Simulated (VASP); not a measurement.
Input of a VASP 6.6.1 run:

File INCAR:

```
ALGO = Normal ; EDIFF = 1E-6
ENCUT = 520 ; GGA = CA
ISIF = 2 ; ISMEAR = -1
LASPH = T ; LCHARG = T
LELF = T ; LREAL = F
LVHAR = T ; LWAVE = F
NBANDS = 18 ; NELM = 100
PREC = Accurate ; SIGMA = 0.1
```

Contents of KPOINTS:

```
k-points
0
Gamma
  14 14 14
```

The input POSCAR:

```
Lu
1.0
   -1.5611404173      1.5611404173      1.5611404173
    1.5611404173     -1.5611404173      1.5611404173
    1.5611404173      1.5611404173     -1.5611404173
Lu
1
Direct
    0.0000000000      0.0000000000      0.0000000000
```

Potentials or basis: VASP PAW PBE potentials, release 64 (Lu).

Run with:

```console
$ cat potpaw_PBE.64/Lu/POTCAR > POTCAR
$ mpirun -np 1 vasp_std > vasp.out
```

Problem. What does it give for the pressure?

Solution. 69.4 GPa.

Problem. Predict the band gap on the k mesh.

Solution. Zero (an odd number of electrons rules out a gap without spin polarisation).

Caveat: the cell stands under pressure; the PAW data sets were made with another functional, which shifts forces and pressure a little; spin-orbit coupling is left out, which moves the levels of the heavy elements.

The LDA single point behind this took 34 s of wall time on one MPI rank of AMD EPYC 7R43 (Zen 3). The host was shared with other jobs.
